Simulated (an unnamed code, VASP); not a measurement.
One calculation of Ti2Al, two programs

```
Ti Al
1.0
     0.00000    3.59666    3.59666
     3.59666    0.00000    3.59666
     3.59666    3.59666    0.00000
Ti Al
4 2
Direct
  0.62500 0.62500 0.62500
  0.12500 0.62500 0.62500
  0.62500 0.12500 0.62500
  0.62500 0.62500 0.12500
  0.00000 0.00000 0.00000
  0.25000 0.25000 0.25000
```

Change from the starting cell: species swapped into the ErAl2 type (Fd-3m, No. 227).

Alike in both runs: task relaxation of cell and atoms; functional PBE; k mesh 4 × 4 × 4; occupations gaussian, width 0.1 eV; no spin polarisation.

|  | VASP | unnamed code |
| --- | --- | --- |
| version | VASP 6.6.1 | unnamed code |
| potentials or method | VASP PAW PBE potentials, release 64 (Ti_sv, Al) | scalar-relativistic, plane waves, PAW |
| plane-wave cutoff (eV) | 600 | 420 |
| valence electrons in the cell | 54 | 54 |

```csv
,VASP,unnamed code,unnamed code less VASP
"gap on the k mesh at the Fermi level, each at its own relaxed structure (eV)",none,none,-
relaxed volume (Å³/atom),17.09,17.07,-0.018
relaxed length of the cell vector where the two differ most in proportion (Å),5.254,5.252,-0.0018
```

A gap of «none» marks a metal or a gap that the smearing closes.

The k mesh is coarse, so the values compare programs but aren't converged.

How long it took:

|  | VASP | unnamed code |
| --- | --- | --- |
| wall time | not given | 16 s |
| run on | 1 core | 1 thread |
| processor | AMD EPYC 7R43 (Zen 3) | Intel Xeon at 2.5 GHz (Skylake/Cascade Lake) |
| launch command | `mpirun -np 1 vasp_std > vasp.out` | `dft run input.yaml --threads 1 --pin off --max-ram 2560MiB --backend cpu --events-out ev --progress --plain --runs-dir out` |

Each time is that of a single run on a shared host, so it is rough. The unnamed code's time covers its whole relaxation, of 3 steps. The unnamed code was a development build.
